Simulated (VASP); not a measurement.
# Al (Fm-3m) in VASP: a series of runs, part 2 of 2

VASP 6.6.1.

### 3 Single point, LDA (15.82 Å³/atom)

This run uses another cell than the first one, of 15.82 Å³/atom.

INCAR

```
PREC = Accurate
ENCUT = 500
EDIFF = 1E-6
ISMEAR = 0
SIGMA = 0.05
LREAL = False
LASPH = True
NELM = 120
ALGO = Normal
ISIF = 2
LWAVE = False
LCHARG = False
NBANDS = 8
GGA_COMPAT = False
```

KPOINTS

```
regular mesh
0
Gamma
  18 18 18
```

POSCAR

```
Al
1.0
    0.0000000000      1.9923258127      1.9923258127
    1.9923258127      0.0000000000      1.9923258127
    1.9923258127      1.9923258127      0.0000000000
Al
1
Direct
    0.0000000000      0.0000000000      0.0000000000
```

Potentials or basis: VASP PAW LDA potentials, release 64 (Al).

Started as:

```console
cat potpaw_LDA.64/Al/POTCAR > POTCAR
mpirun -np 1 vasp_std > vasp.out
```

OUTCAR:

```text
PREC = Accurate
   ENCUT = 500
   EDIFF = 1E-6
   ISMEAR = 0
   LREAL = False
   LASPH = True
   NELM = 120
   ISIF = 2

 ion  position               nearest neighbor table
   1  0.000  0.000  0.000-

  LATTYP: Found a face centered cubic cell.
 ALAT       =     3.9846516254

  Lattice vectors:

 A1 = (   0.0000000000,   1.9923258127,   1.9923258127)
 A2 = (   1.9923258127,   0.0000000000,   1.9923258127)
 A3 = (   1.9923258127,   1.9923258127,   0.0000000000)

Analysis of symmetry for initial positions (statically):
=====================================================================
 Subroutine PRICEL returns:
 Original cell was already a primitive cell.

 Routine SETGRP: Setting up the symmetry group for a
 face centered cubic supercell.

 Subroutine GETGRP returns: Found 48 space group operations
 (whereof 48 operations were pure point group operations)
 out of a pool of 48 trial point group operations.

The static configuration has the point symmetry O_h .

Analysis of symmetry for dynamics (positions and initial velocities):
=====================================================================
 Subroutine PRICEL returns:
 Original cell was already a primitive cell.

 Routine SETGRP: Setting up the symmetry group for a
 face centered cubic supercell.

 Subroutine GETGRP returns: Found 48 space group operations
 (whereof 48 operations were pure point group operations)
 out of a pool of 48 trial point group operations.

The dynamic configuration has the point symmetry O_h .

 Subroutine INISYM returns: Found 48 space group operations
 (whereof 48 operations are pure point group operations),
 and found     1 'primitive' translations

----------------------------------------------------------------------------------------

                                     Primitive cell

  volume of cell :      15.8165

  direct lattice vectors                    reciprocal lattice vectors
     0.000000000  1.992325813  1.992325813    -0.250962968  0.250962968  0.250962968
     1.992325813  0.000000000  1.992325813     0.250962968 -0.250962968  0.250962968
     1.992325813  1.992325813  0.000000000     0.250962968  0.250962968 -0.250962968

  length of vectors
     2.817574185  2.817574185  2.817574185     0.434680612  0.434680612  0.434680612

  position of ions in fractional coordinates (direct lattice)
     0.000000000  0.000000000  0.000000000

  ion indices of the primitive-cell ions
   primitive index   ion index
                 1           1

----------------------------------------------------------------------------------------

 KPOINTS: regular mesh

Automatic generation of k-mesh.
 Grid dimensions read from file:
 generate k-points for:   18   18   18

 Generating k-lattice:

  Cartesian coordinates                     Fractional coordinates (reciprocal lattice)
    -0.013942387  0.013942387  0.013942387     0.055555556  0.000000000  0.000000000
     0.013942387 -0.013942387  0.013942387     0.000000000  0.055555556  0.000000000
     0.013942387  0.013942387 -0.013942387     0.000000000  0.000000000  0.055555556

  Length of vectors
     0.024148923  0.024148923  0.024148923

  Shift w.r.t. Gamma in fractional coordinates (k-lattice)
     0.000000000  0.000000000  0.000000000

 Subroutine IBZKPT returns following result:
 ===========================================

 Found    195 irreducible k-points:

 Following reciprocal coordinates:
            Coordinates               Weight
  0.000000  0.000000  0.000000      1.000000
  0.055556  0.000000  0.000000      8.000000
  0.111111  0.000000  0.000000      8.000000
  0.166667  0.000000  0.000000      8.000000
  0.222222  0.000000  0.000000      8.000000
  0.277778  0.000000  0.000000      8.000000
[... 16 lines left out ...]
 -0.277778  0.055556  0.000000     24.000000
 -0.222222  0.055556  0.000000     24.000000
 [... further k-points ...]
   k-points           NKPTS =    195   k-points in BZ     NKDIM =    195   number of bands    NBANDS=      8
   number of dos      NEDOS =    301   number of ions     NIONS =      1
   total plane-waves  NPLWV =  13824
   dimension x,y,z NGX =    24 NGY =   24 NGZ =   24
   dimension x,y,z NGXF=    48 NGYF=   48 NGZF=   48
   ions per type =               1
   NGX,Y,Z   is equivalent  to a cutoff of  14.16, 14.16, 14.16 a.u.
   NGXF,Y,Z  is equivalent  to a cutoff of  28.32, 28.32, 28.32 a.u.
 SYSTEM =  unknown system
   PREC   = accura    normal or accurate (medium, high low for compatibility)
   ISTART =      0    job   : 0-new  1-cont  2-samecut
   ICHARG =      2    charge: 1-file 2-atom 10-const
   ISPIN  =      1    spin polarized calculation?
   LNONCOLLINEAR =      F non collinear calculations
   LSORBIT =      F    spin-orbit coupling
   LASPH  =      T    aspherical Exc in radial PAW
   ENCUT  =  500.0 eV  36.75 Ry    6.06 a.u.   5.14  5.14  5.14*2*pi/ulx,y,z
   NELM   =    120;   NELMIN=  2; NELMDL= -5     # of ELM steps
   EDIFF  = 0.1E-05   stopping-criterion for ELM
   LREAL  =      F    real-space projection
   EDIFFG = 0.1E-04   stopping-criterion for IOM
   NSW    =      0    number of steps for IOM
   IBRION =     -1    ionic relax: 0-MD 1-quasi-New 2-CG
   NFREE  =      0    steps in history (QN), initial steepest desc. (CG)
   ISIF   =      2    stress and relaxation
   ISYM   =      2    0-nonsym 1-usesym 2-fastsym
   POTIM  = 0.5000    time-step for ionic-motion
   TEBEG  =    0.0;   TEEND  =   0.0 temperature during run
   PSTRESS=    0.0 pullay stress
   NELECT =       3.0000    total number of electrons
   NUPDOWN=      -1.0000    fix difference up-down
   EMIN   =  10.00;   EMAX   =-10.00  energy-range for DOS
   EFERMI =   0.00;   METHOD = LEGACY
   ISMEAR =     0;   SIGMA  =   0.05  broadening in eV -4-tet -1-fermi 0-gaus
   EFERMI_NEDOS =   21; number of points for ismear=-14 and -15
   IALGO  =     38    algorithm
   IMIX   =      4    mixing-type and parameters
     AMIX     =   0.40;   BMIX     =  1.00
     AMIX_MAG =   1.60;   BMIX_MAG =  1.00
  volume/ion in A,a.u.               =      15.82       106.74
  Fermi-wavevector in a.u.,A,eV,Ry     =   0.940614  1.777503 12.037825  0.884755
  Thomas-Fermi vector in A             =   2.068044
   LORBIT       =      0    0 simple, 1 ext, 2 COOP (PROOUT), +10 PAW based schemes
   GGA     = CA    functional components
   LHFCALC =     F    Hartree Fock is set to
   AEXX    =    0.0000 exact exchange contribution
   IVDW    =     0    specifies the selected vdW correction
   LEPSILON=     F    determine dielectric tensor
   LRPA    =     F    only Hartree local field effects (RPA)
 non-spin polarized calculation
 Gauss-broadening in eV      SIGMA  =   0.05
  energy-cutoff  :      500.00
  volume of cell :       15.82
 maximum number of plane-waves:       419
 NGX is ok and might be reduce to    24

 number of electron       3.0000000 magnetization

 Free energy of the ion-electron system (eV)
  ---------------------------------------------------
  ext. energy  EPLUGINS =         0.00000000
  ---------------------------------------------------
  free energy    TOTEN  =        -4.18887046 eV

  energy without entropy =       -4.18779064  energy(sigma->0) =       -4.18833055

 E-fermi :   8.2268     XC(G=0): -10.5011

 val. band max:        8.2109297421   @ k =  -0.2778   0.2778   0.0556
 cond. band min:       8.2358904004   @ k =  -0.4444   0.3333   0.1111
 fundamental gap:      0.0249606583
 Fermi energy:         8.2268439621

 k-point     1 :       0.0000    0.0000    0.0000
  band No.  band energies     occupation
      1      -3.1573      2.00000
      2      21.0393      0.00000
      3      21.0393      0.00000
      4      21.0393      0.00000
      5      22.6883      0.00000
      6      22.6883      0.00000
      7      22.6883      0.00000
      8      25.1601      0.00000
[... 243 lines left out ...]
 k-point    24 :      -0.2222    0.0556    0.0000
  band No.  band energies     occupation
      1      -1.4744      2.00000
      2      12.1543      0.00000
      3      17.7137      0.00000
      4      20.6062      0.00000
      5      22.3747      0.00000
      6      23.5387      0.00000
      7      23.9196      0.00000
      8      26.1475      0.00000

 [... further k-points ...]

------------------------ aborting loop because EDIFF is reached ----------------------------------------

  FORCE on cell =-STRESS in cart. coord.  units (eV):
  Direction    XX          YY          ZZ          XY          YZ          ZX
  --------------------------------------------------------------------------------------
  -------------------------------------------------------------------------------------
  Total       -0.0020500     -0.0020500     -0.0020500     -0.0000000      0.0000000      0.0000000
  in kB       -0.2076605     -0.2076605     -0.2076605     -0.0000000      0.0000000      0.0000000
  external PRESSURE =      -0.2076605 kB  Pullay stress =       0.0000000 kB

 VOLUME and BASIS-vectors are now :
 -----------------------------------------------------------------------------
  energy-cutoff  :      500.00
  volume of cell :       15.82
      direct lattice vectors                 reciprocal lattice vectors
     0.000000000  1.992325813  1.992325813    -0.250962968  0.250962968  0.250962968
     1.992325813  0.000000000  1.992325813     0.250962968 -0.250962968  0.250962968
     1.992325813  1.992325813  0.000000000     0.250962968  0.250962968 -0.250962968

 POSITION                                       TOTAL-FORCE (eV/Angst)
 -----------------------------------------------------------------------------------
      0.00000      0.00000      0.00000         0.000000      0.000000      0.000000
 -----------------------------------------------------------------------------------
    total drift:                                0.000000      0.000000     -0.000000

  FREE ENERGIE OF THE ION-ELECTRON SYSTEM (eV)
  ---------------------------------------------------
  free  energy   TOTEN  =        -4.1888704590 eV

  energy  without entropy=       -4.1877906362  energy(sigma->0) =       -4.18833055
```

OSZICAR:

```text
N       E                     dE             d eps       ncg     rms          rms(c)
DAV:   1    -0.273158741668E+01   -0.27316E+01   -0.92578E+02  3160   0.205E+02
DAV:   2    -0.421122764872E+01   -0.14796E+01   -0.14257E+01  4344   0.192E+01
DAV:   3    -0.421872441896E+01   -0.74968E-02   -0.74894E-02  4016   0.148E+00
DAV:   4    -0.421873646835E+01   -0.12049E-04   -0.12049E-04  4840   0.532E-02
DAV:   5    -0.421873650328E+01   -0.34934E-07   -0.35019E-07  4120   0.134E-03    0.144E+00
DAV:   6    -0.420062204229E+01    0.18114E-01   -0.23773E-03  4080   0.194E-01    0.810E-01
DAV:   7    -0.418889484818E+01    0.11727E-01   -0.59546E-03  4008   0.302E-01    0.168E-01
DAV:   8    -0.418887075278E+01    0.24095E-04   -0.18755E-05  4576   0.282E-02    0.146E-02
DAV:   9    -0.418887045900E+01    0.29378E-06   -0.16432E-07  4304   0.186E-03
   1 F= -.41888705E+01 E0= -.41883305E+01  d E =-.107982E-02
```

It took 9.5 s on 1 thread of Intel Xeon 8481C, shared host; peak memory 0.13 GiB.

What came out:

| Property | Result |
| --- | --- |
| Free energy | -4.1889 eV |
| Pressure | 0.0 GPa |
| Band gap on the k mesh | zero (an odd number of electrons rules out a gap without spin polarisation) |

Levels at points of the mesh, in eV from the Fermi level:
| k point | band 1 | band 2 | band 3 | band 4 | band 5 |
| --- | --- | --- | --- | --- | --- |
| (0.00, 0.00, 0.00) | -11.38 | 12.81 | 12.81 | 12.81 | 14.46 |
| (0.50, 0.00, 0.00) | -4.71 | -4.44 | 11.64 | 11.64 | 11.70 |
| (0.50, 0.50, 0.00) | -2.99 | -1.61 | 5.32 | 5.74 | 5.74 |

The gap in the log of VASP goes by the Fermi energy; the results here count the filled bands.